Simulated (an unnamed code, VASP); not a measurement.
**One calculation of Fe, two programs**

Contents of INCAR:

```
SYSTEM = Fe
  PREC = Accurate
  ENCUT = 690
  EDIFF = 1E-6
  ISMEAR = 0
  SIGMA = 0.05
  LREAL = .False.
  LASPH = .True.
  NELM = 200
  ALGO = Normal
  ISIF = 2
  LWAVE = .False.
  LCHARG = .True.
  ISPIN = 2
  MAGMOM = 2.18
  LORBIT = 11
  LMAXMIX = 4
  GGA = CA
  LELF = .True.
  LVHAR = .True.
  NBANDS = 18
  GGA_COMPAT = .False.
```

KPOINTS

```
regular mesh
0
Gamma
  22 22 22
  0 0 0
```

File POSCAR:

```
Fe
1.0
   -1.3839576431      1.3839576431      1.3839576431
    1.3839576431     -1.3839576431      1.3839576431
    1.3839576431      1.3839576431     -1.3839576431
Fe
1
Direct
    0.0000000000      0.0000000000      0.0000000000
```

Input for the unnamed code:

```yaml
crystal:
  lattice:
    - [-1.3839576431, 1.3839576431, 1.3839576431]
    - [1.3839576431, -1.3839576431, 1.3839576431]
    - [1.3839576431, 1.3839576431, -1.3839576431]
  atoms:
    - { symbol: Fe, position: [0.0, 0.0, 0.0], spin: 2.18 }
basis:
  ecutwfc: 420
  ecutrho_ratio: 4
kpoints:
  mp_grid: { grid: [22, 22, 22] }
hamiltonian:
  xc: lda
scf:
  occupations: { method: gaussian, width: 0.05 }
output:
  forces: true
  stress: true
  eigenvalues: true
  populations: true
magnetization:
  spin_polarized: true
```

Alike in both runs: task single point; functional LDA; k mesh 22 × 22 × 22; occupations gaussian, width 0.05 eV; collinear spin.

|  | VASP | unnamed code |
| --- | --- | --- |
| version | VASP 6.6.1 | unnamed code |
| potentials or method | VASP PAW LDA potentials, release 64 (Fe_sv) | scalar-relativistic, plane waves, PAW |
| plane-wave cutoff (eV) | 690 | 420 |
| valence electrons in the cell | 16 | 16 |

|  | VASP | unnamed code | unnamed code less VASP |
| --- | --- | --- | --- |
| gap on the k mesh at the Fermi level (eV) | none | none | - |
| pressure (GPa) | -7.0 | -4.2 | +2.75 |
| net moment per atom (μB) | 1.97 | 2.04 | +0.075 |
| size of the moment on the site where the two differ most (μB) | 1.94 | 2.05 | +0.109 |

LDA's correlation is that of Perdew and Zunger in VASP and of Perdew and Wang (1992) in the unnamed code. Site moments also hang on the region over which each program counts them. A gap of «none» marks a metal or a gap that the smearing closes.

How long it took:

- unnamed code: 11 s of wall time on 1 thread of an Intel Xeon Platinum 8259CL (Skylake/Cascade Lake), started by `dft run input.yaml --threads 1 --pin off --max-ram 2560MiB --backend cpu --events-out ev --progress --plain --runs-dir out`.

Each time is that of a single run on a host shared with other jobs, which can slow it. A run may also have computed things that aren't shown. The unnamed code was a development build.
